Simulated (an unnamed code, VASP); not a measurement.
## Ti2AlC: VASP beside the unnamed code

The input INCAR:

```
SYSTEM = Ti2AlC
ALGO = Normal
EDIFF = 1E-7
EDIFFG = -0.001
ENCUT = 600
GGA = CA
GGA_COMPAT = .False.
IBRION = 2
ISIF = 3
ISMEAR = -1
LASPH = .True.
LCHARG = .False.
LREAL = .False.
LWAVE = .False.
NELM = 120
NELMIN = 4
NSW = 80
PREC = Accurate
SIGMA = 0.15
```

KPOINTS

```
k-points
0
Gamma
  12 12 4
  0 0 0
```

File POSCAR:

```
Ti2AlC
1.0
    3.0146185594      0.0000000000      0.0000000000
   -1.5073092797      2.6107362552      0.0000000000
    0.0000000000      0.0000000000     13.5116255207
Ti Al C
4 2 2
Direct
    0.3333333333      0.6666666667      0.0834535733
    0.6666666667      0.3333333333      0.5834535733
    0.6666666667      0.3333333333      0.9165464267
    0.3333333333      0.6666666667      0.4165464267
    0.3333333333      0.6666666667      0.7500000000
    0.6666666667      0.3333333333      0.2500000000
    0.0000000000      0.0000000000      0.0000000000
    0.0000000000      0.0000000000      0.5000000000
```

Input for the unnamed code:

```yaml
crystal:
  lattice:
    - [3.0146185607, 0.0, 0.0]
    - [-1.5073092803, 2.6107362563, 0.0]
    - [0.0, 0.0, 13.5116255196]
  atoms:
    - { symbol: Ti, position: [0.3333333333, 0.6666666667, 0.0834535733] }
    - { symbol: Ti, position: [0.6666666667, 0.3333333333, 0.5834535733] }
    - { symbol: Ti, position: [0.6666666667, 0.3333333333, 0.9165464267] }
    - { symbol: Ti, position: [0.3333333333, 0.6666666667, 0.4165464267] }
    - { symbol: Al, position: [0.3333333333, 0.6666666667, 0.75] }
    - { symbol: Al, position: [0.6666666667, 0.3333333333, 0.25] }
    - { symbol: C, position: [0.0, 0.0, 0.0] }
    - { symbol: C, position: [0.0, 0.0, 0.5] }
basis:
  ecutwfc: 420
kpoints:
  mp_grid: { grid: [12, 12, 4] }
hamiltonian:
  xc: lda
scf:
  occupations: { method: fermi_dirac, width: 0.15 }
output:
  forces: true
  stress: true
  eigenvalues: true
relax:
  adjacent_minimum: "off"
  f_tol: 0.001
  max_steps: 60
  cell: { stress_tol: 0.01 }
```

Alike in both runs: task relaxation of cell and atoms; functional LDA; k mesh 12 × 12 × 4; occupations fermi-dirac, width 0.15 eV; no spin polarisation.

|  | VASP | unnamed code |
| --- | --- | --- |
| version | VASP 6.6.1 | unnamed code |
| potentials or method | VASP PAW LDA potentials, release 64 (Ti_sv, Al, C) | scalar-relativistic, plane waves, PAW |
| plane-wave cutoff (eV) | 600 | 420 |
| valence electrons in the cell | 62 | 62 |

|  | VASP | unnamed code | unnamed code less VASP |
| --- | --- | --- | --- |
| gap on the k mesh at the Fermi level, each at its own relaxed structure (eV) | none | none | - |
| relaxed volume (Å³/atom) | 13.31 | 13.29 | -0.019 |
| relaxed length of the cell vector where the two differ most in proportion (Å) | 3.015 | 3.013 | -0.0017 |

LDA's correlation is that of Perdew and Zunger in VASP and of Perdew and Wang (1992) in the unnamed code. A gap of «none» marks a metal or a gap that the smearing closes.

Run times:

- unnamed code: 36 s of wall time on 2 threads of a virtual AMD Turin (Zen 5), started by `dft run input.yaml --threads 2 --pin off --max-ram 6144MiB --backend cpu --events-out ev --progress --plain --runs-dir out`.

Each time is that of a single run on a shared host, so it is rough. The unnamed code's time covers its whole relaxation, of 5 steps. The unnamed code was a development build.
